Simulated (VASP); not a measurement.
# SnO (P4/nmm) in VASP: relaxation of shape and atoms at fixed volume with r2SCAN

Aim: the relaxation of shape and atoms at fixed volume of SnO with r2SCAN.

Everything below comes from runs of VASP 6.6.1. Logs are shortened: lines on timing, memory, paths and dates and some standing lists are left out, and cuts for length are marked.

### Step 1. The cell of the first run

It takes space group P4/nmm (No. 129, tetragonal). Conventional cell: a = 3.784 Å, b = 3.784 Å, c = 5.112 Å, α = 90.00°, β = 90.00°, γ = 90.00°. Sn (site symmetry 4mm) has 4 O at 2.21 Å within 2.9 Å. Within 2.9 Å of O (site symmetry -4m2) lie 4 Sn at 2.21 Å and 4 O at 2.68 Å.

### Step 2. Relaxation of shape and atoms at fixed volume, r2SCAN (18.30 Å³/atom)

File POSCAR:

```
SnO
1.0
    3.7839068052      0.0000000000      0.0000000000
    0.0000000000      3.7839068052      0.0000000000
    0.0000000000      0.0000000000      5.1122243315
Sn O
2 2
Direct
    0.0000000000      0.5000000000      0.2233570056
    0.5000000000      0.0000000000      0.7766429944
    0.0000000000      0.0000000000      0.0000000000
    0.5000000000      0.5000000000      0.0000000000
```

File INCAR.step1:

```
ALGO = Normal ; EDIFF = 1E-4
ENCUT = 600 ; GGA = PE
ISMEAR = 0 ; KPAR = 4
LASPH = T ; LCHARG = F
LREAL = F ; LWAVE = T
NELM = 80 ; PREC = Accurate
SIGMA = 0.05
```

File INCAR.step2:

```
ALGO = Normal ; EDIFF = 1E-7
EDIFFG = -0.01 ; ENCUT = 600
IBRION = 2 ; ISIF = 4
ISMEAR = 0 ; ISTART = 1
KPAR = 4 ; LASPH = T
LCHARG = F ; LMIXTAU = T
LREAL = F ; LWAVE = F
METAGGA = R2SCAN ; NELM = 80
NSW = 60 ; PREC = Accurate
SIGMA = 0.05
```

File KPOINTS:

```
k-points
0
Gamma
  10 10 8
```

Potentials or basis: VASP PAW PBE potentials, release 64 (Sn_d, O).

On the command line:

```
> cat potpaw_PBE.64/Sn_d/POTCAR potpaw_PBE.64/O/POTCAR > POTCAR
> cp INCAR.step1 INCAR
> mpirun -np 4 vasp_std > vasp.out
> cp INCAR.step2 INCAR
> mpirun -np 4 vasp_std > vasp.out
```

OUTCAR:

```text
EDIFF = 1E-7
   EDIFFG = -0.01
   ENCUT = 600
   IBRION = 2
   ISIF = 4
   ISMEAR = 0
   ISTART = 1
   LASPH = T
   LREAL = F
   METAGGA = R2SCAN
   NELM = 80
   NSW = 60
   PREC = Accurate

 ion  position               nearest neighbor table
   1  0.000  0.500  0.223-   3 2.21   4 2.21   3 2.21   4 2.21   2 3.52   2 3.52   2 3.52   2 3.52

   2  0.500  0.000  0.777-   3 2.21   4 2.21   4 2.21   3 2.21   1 3.52   1 3.52   1 3.52   1 3.52

   3  0.000  0.000  0.000-   1 2.21   2 2.21   1 2.21   2 2.21
   4  0.500  0.500  0.000-   1 2.21   2 2.21   2 2.21   1 2.21

  LATTYP: Found a simple tetragonal cell.
 ALAT       =     3.7839068052
 C/A-ratio  =     1.3510439328

  Lattice vectors:

 A1 = (   3.7839068052,   0.0000000000,   0.0000000000)
 A2 = (   0.0000000000,   3.7839068052,   0.0000000000)
 A3 = (   0.0000000000,   0.0000000000,   5.1122243315)

Analysis of symmetry for initial positions (statically):
=====================================================================
 Subroutine PRICEL returns:
 Original cell was already a primitive cell.

 Routine SETGRP: Setting up the symmetry group for a
 simple tetragonal supercell.

 Subroutine GETGRP returns: Found 16 space group operations
 (whereof  8 operations were pure point group operations)
 out of a pool of 16 trial point group operations.

The static configuration has the point symmetry D_2d.
 The point group associated with its full space group is D_4h.

Analysis of symmetry for dynamics (positions and initial velocities):
=====================================================================
 Subroutine PRICEL returns:
 Original cell was already a primitive cell.

 Routine SETGRP: Setting up the symmetry group for a
 simple tetragonal supercell.

 Subroutine GETGRP returns: Found 16 space group operations
 (whereof  8 operations were pure point group operations)
 out of a pool of 16 trial point group operations.

The dynamic configuration has the point symmetry D_2d.
 The point group associated with its full space group is D_4h.

 Subroutine INISYM returns: Found 16 space group operations
 (whereof  8 operations are pure point group operations),
 and found     1 'primitive' translations

----------------------------------------------------------------------------------------

                                     Primitive cell

  volume of cell :      73.1966

  direct lattice vectors                    reciprocal lattice vectors
     3.783906805  0.000000000  0.000000000     0.264277122  0.000000000  0.000000000
     0.000000000  3.783906805  0.000000000     0.000000000  0.264277122  0.000000000
     0.000000000  0.000000000  5.112224332     0.000000000  0.000000000  0.195609569

  length of vectors
     3.783906805  3.783906805  5.112224332     0.264277122  0.264277122  0.195609569

  position of ions in fractional coordinates (direct lattice)
     0.000000000  0.500000000  0.223357006
     0.500000000  0.000000000  0.776642994
     0.000000000  0.000000000  0.000000000
     0.500000000  0.500000000  0.000000000

  ion indices of the primitive-cell ions
   primitive index   ion index
                 1           1
                 2           2
                 3           3
                 4           4

----------------------------------------------------------------------------------------

 KPOINTS: k-points

Automatic generation of k-mesh.
 Grid dimensions read from file:
 generate k-points for:   10   10    8

 Generating k-lattice:

  Cartesian coordinates                     Fractional coordinates (reciprocal lattice)
     0.026427712  0.000000000  0.000000000     0.100000000  0.000000000  0.000000000
     0.000000000  0.026427712  0.000000000     0.000000000  0.100000000  0.000000000
     0.000000000  0.000000000  0.024451196     0.000000000  0.000000000  0.125000000

  Length of vectors
     0.026427712  0.026427712  0.024451196

  Shift w.r.t. Gamma in fractional coordinates (k-lattice)
     0.000000000  0.000000000  0.000000000

 Subroutine IBZKPT returns following result:
 ===========================================

 Found    105 irreducible k-points:

 Following reciprocal coordinates:
            Coordinates               Weight
  0.000000  0.000000  0.000000      1.000000
  0.100000  0.000000  0.000000      4.000000
  0.200000  0.000000  0.000000      4.000000
  0.300000  0.000000  0.000000      4.000000
  0.400000  0.000000  0.000000      4.000000
  0.500000  0.000000  0.000000      2.000000
[... 16 lines left out ...]
  0.100000  0.000000  0.125000      8.000000
  0.200000  0.000000  0.125000      8.000000
 [... further k-points ...]
   k-points           NKPTS =    105   k-points in BZ     NKDIM =    105   number of bands    NBANDS=     24
   number of dos      NEDOS =    301   number of ions     NIONS =      4
   total plane-waves  NPLWV =  37800
   dimension x,y,z NGX =    30 NGY =   30 NGZ =   42
   dimension x,y,z NGXF=    60 NGYF=   60 NGZF=   84
   ions per type =               2   2
   NGX,Y,Z   is equivalent  to a cutoff of  13.18, 13.18, 13.66 a.u.
   NGXF,Y,Z  is equivalent  to a cutoff of  26.36, 26.36, 27.32 a.u.
 SYSTEM =  unknown system
   PREC   = accura    normal or accurate (medium, high low for compatibility)
   ISTART =      1    job   : 0-new  1-cont  2-samecut
   ICHARG =      0    charge: 1-file 2-atom 10-const
   ISPIN  =      1    spin polarized calculation?
   LNONCOLLINEAR =      F non collinear calculations
   LSORBIT =      F    spin-orbit coupling
   LASPH  =      T    aspherical Exc in radial PAW
   ENCUT  =  600.0 eV  44.10 Ry    6.64 a.u.   7.56  7.56 10.21*2*pi/ulx,y,z
   NELM   =     80;   NELMIN=  2; NELMDL=  0     # of ELM steps
   EDIFF  = 0.1E-06   stopping-criterion for ELM
   LREAL  =      F    real-space projection
   EDIFFG = -.1E-01   stopping-criterion for IOM
   NSW    =     60    number of steps for IOM
   IBRION =      2    ionic relax: 0-MD 1-quasi-New 2-CG
   NFREE  =      1    steps in history (QN), initial steepest desc. (CG)
   ISIF   =      4    stress and relaxation
   ISYM   =      2    0-nonsym 1-usesym 2-fastsym
   POTIM  = 0.5000    time-step for ionic-motion
   TEBEG  =    0.0;   TEEND  =   0.0 temperature during run
   PSTRESS=    0.0 pullay stress
   NELECT =      40.0000    total number of electrons
   NUPDOWN=      -1.0000    fix difference up-down
   EMIN   =  10.00;   EMAX   =-10.00  energy-range for DOS
   EFERMI =   0.00;   METHOD = LEGACY
   ISMEAR =     0;   SIGMA  =   0.05  broadening in eV -4-tet -1-fermi 0-gaus
   EFERMI_NEDOS =   21; number of points for ismear=-14 and -15
   IALGO  =     38    algorithm
   IMIX   =      4    mixing-type and parameters
     AMIX     =   0.40;   BMIX     =  1.00
     AMIX_MAG =   1.60;   BMIX_MAG =  1.00
  volume/ion in A,a.u.               =      18.30       123.49
  Fermi-wavevector in a.u.,A,eV,Ry     =   1.338437  2.529279 24.373659  1.791413
  Thomas-Fermi vector in A             =   2.466907
   LORBIT       =      0    0 simple, 1 ext, 2 COOP (PROOUT), +10 PAW based schemes
   METAGGA = R2SCAN    functional components
   LHFCALC =     F    Hartree Fock is set to
   AEXX    =    0.0000 exact exchange contribution
   IVDW    =     0    specifies the selected vdW correction
   LEPSILON=     F    determine dielectric tensor
   LRPA    =     F    only Hartree local field effects (RPA)
 conjugate gradient relaxation of ions
 non-spin polarized calculation
 Gauss-broadening in eV      SIGMA  =   0.05
  energy-cutoff  :      600.00
  volume of cell :       73.20
 maximum number of plane-waves:      2468
   NGX = 15   NGY = 15   NGZ = 21

--------------------------------------- Ionic step        1  -------------------------------------------

 number of electron      40.0000020 magnetization

 Free energy of the ion-electron system (eV)
  ---------------------------------------------------
  ext. energy  EPLUGINS =         0.00000000
  ---------------------------------------------------
  free energy    TOTEN  =       -66.89248109 eV

  energy without entropy =      -66.89248109  energy(sigma->0) =      -66.89248109

------------------------ aborting loop because EDIFF is reached ----------------------------------------

  FORCE on cell =-STRESS in cart. coord.  units (eV):
  Direction    XX          YY          ZZ          XY          YZ          ZX
  --------------------------------------------------------------------------------------
  -------------------------------------------------------------------------------------
  Total        1.0553293      1.0553293      0.6984256      0.0000000      0.0000000      0.0000000
  in kB       23.0997773     23.0997773     15.2876235      0.0000000      0.0000000      0.0000000
  external PRESSURE =      20.4957260 kB  Pullay stress =       0.0000000 kB
[... 137 lines left out ...]
  energy  without entropy=      -66.9103857705  energy(sigma->0) =      -66.91038577

--------------------------------------- Ionic step        5  -------------------------------------------

 number of electron      40.0000023 magnetization

 Free energy of the ion-electron system (eV)
  ---------------------------------------------------
  ext. energy  EPLUGINS =         0.00000000
  ---------------------------------------------------
  free energy    TOTEN  =       -66.91218667 eV

  energy without entropy =      -66.91218667  energy(sigma->0) =      -66.91218667

 E-fermi :   6.8477     XC(G=0): -10.6602

 val. band max:        6.5961457876   @ k =   0.0000   0.0000   0.0000
 cond. band min:       7.0976615719   @ k =   0.5000   0.5000   0.0000
 fundamental gap:      0.5015157844
 Fermi energy:         6.8476931495

 k-point     1 :       0.0000    0.0000    0.0000
  band No.  band energies     occupation
      1     -16.2373      2.00000
      2     -15.7057      2.00000
      3     -15.6851      2.00000
      4     -15.6851      2.00000
      5     -15.6444      2.00000
      6     -15.6187      2.00000
[... 637 lines left out ...]
     23      11.5104      0.00000
     24      11.8531      0.00000

 [... further k-points ...]
[... 5 lines left out ...]
  --------------------------------------------------------------------------------------
  -------------------------------------------------------------------------------------
  Total       -0.2687612     -0.2687612     -0.2665197      0.0000000      0.0000000      0.0000000
  in kB       -5.8828314     -5.8828314     -5.8337681      0.0000000      0.0000000      0.0000000
  external PRESSURE =      -5.8664770 kB  Pullay stress =       0.0000000 kB
[... 19 lines left out ...]
  FREE ENERGIE OF THE ION-ELECTRON SYSTEM (eV)
  ---------------------------------------------------
  free  energy   TOTEN  =       -66.9121866696 eV

  energy  without entropy=      -66.9121866696  energy(sigma->0) =      -66.91218667

 reached required accuracy - stopping structural energy minimisation
```

It took 13 min on 4 MPI ranks of Oxide Virtual Turin-like, shared host; peak memory 0.32 GiB.

What came out:

```
Free energy               : -66.9122 eV
Energy gained by relaxing : 4.9 meV/atom
Ionic steps               : 5
Pressure after relaxing   : -0.6 GPa
Band gap on the k mesh    : 0.50 eV (least direct gap 2.30 eV)
```

Forces in eV/Å, atoms in the order of the input:
```
Sn   0.000  0.000  0.002
Sn   0.000  0.000 -0.002
O    0.000  0.000  0.000
O    0.000  0.000  0.000
```

Step by step:
```csv
step,energy change (eV),largest force (eV/Å),pressure (GPa),volume (Å³)
1,0.0000,0.5082,2.05,73.20
2,-0.0144,0.0250,0.33,73.20
3,-0.0146,0.0424,0.10,73.20
4,-0.0179,0.0228,-0.18,73.20
5,-0.0197,0.0021,-0.59,73.20
```

Final structure:
```
Sn O
1.0
     3.81943    0.00000    0.00000
     0.00000    3.81943    0.00000
     0.00000    0.00000    5.01757
Sn O
2 2
Direct
  0.00000 0.50000 0.22977
  0.50000 0.00000 0.77023
  0.00000 0.00000 0.00000
  0.50000 0.50000 0.00000
```

Levels at points of the mesh, in eV from the valence-band top:
| k point | band 18 | band 19 | band 20 | band 21 | band 22 | band 23 |
| --- | --- | --- | --- | --- | --- | --- |
| (0.00, 0.00, 0.00) | -3.45 | -3.45 | 0.00 | 2.30 | 4.28 | 5.12 |
| (0.50, 0.00, 0.00) | -5.12 | -2.75 | -2.75 | 3.31 | 3.31 | 6.14 |
| (0.50, 0.50, 0.00) | -2.79 | -2.02 | -2.02 | 0.50 | 0.50 | 4.76 |
| (0.00, 0.00, 0.50) | -3.47 | -3.34 | -2.43 | 2.02 | 3.42 | 3.42 |
| (0.50, 0.00, 0.50) | -5.10 | -1.90 | -1.90 | 2.65 | 2.65 | 5.87 |
| (0.50, 0.50, 0.50) | -2.79 | -2.67 | -2.67 | 2.65 | 2.65 | 4.10 |

Caveat: semilocal functionals underestimate gaps, and a narrow one can read as zero; the PAW data sets were made with another functional, which shifts forces and pressure a little; spin-orbit coupling is left out, which moves the levels of the heavy elements. r2SCAN opens gaps a little over a GGA but as a rule still falls short of measured ones.
